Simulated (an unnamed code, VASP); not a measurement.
**SnO in VASP and in the unnamed code**

```
Sn O
1.0
     3.78701    0.00000    0.00000
     0.00000    3.75883    0.00000
     0.00000    0.00000   27.70452
Sn O
2 2
Direct
  0.30000 0.00000 0.38518
  0.80000 0.50000 0.30063
  0.30000 0.50000 0.34264
  0.80000 0.00000 0.34317
```

Alike in both runs: task single point; functional PBE; k mesh 8 × 8 × 1; occupations fermi-dirac, width 0.02 eV; no spin polarisation.

|  | VASP | unnamed code |
| --- | --- | --- |
| version | VASP 6.6.1 | unnamed code |
| potentials or method | VASP PAW PBE potentials, release 64 (Sn_d, O) | plane waves, PAW |
| plane-wave cutoff (eV) | 520 | 420 |
| valence electrons in the cell | 40 | 40 |

The unnamed code gave:

- gap on the k mesh at the Fermi level (eV): 3.08
- rms of the force components (eV/Å): 0.221

Which values does VASP return?

gap on the k mesh at the Fermi level (eV): 3.07; rms of the force components (eV/Å): 0.260.

With one functional, cell and mesh, what is left measures potentials, basis and numerics.

Time and hardware:

|  | VASP | unnamed code |
| --- | --- | --- |
| wall time | not given | 9.6 s |
| run on | 1 core | 2 threads |
| processor | virtual AMD Turin | AMD EPYC 7R13 (Zen 3) |
| launch command | `mpirun -np 1 vasp_std > vasp.out` | `dft run input.yaml --threads 2 --pin off --max-ram 20275MiB --backend cpu --events-out ev --progress --plain --runs-dir out` |

Each run was timed once on a host shared with other jobs, which can slow it. A time includes anything else that the run computed. The unnamed code was a development build.
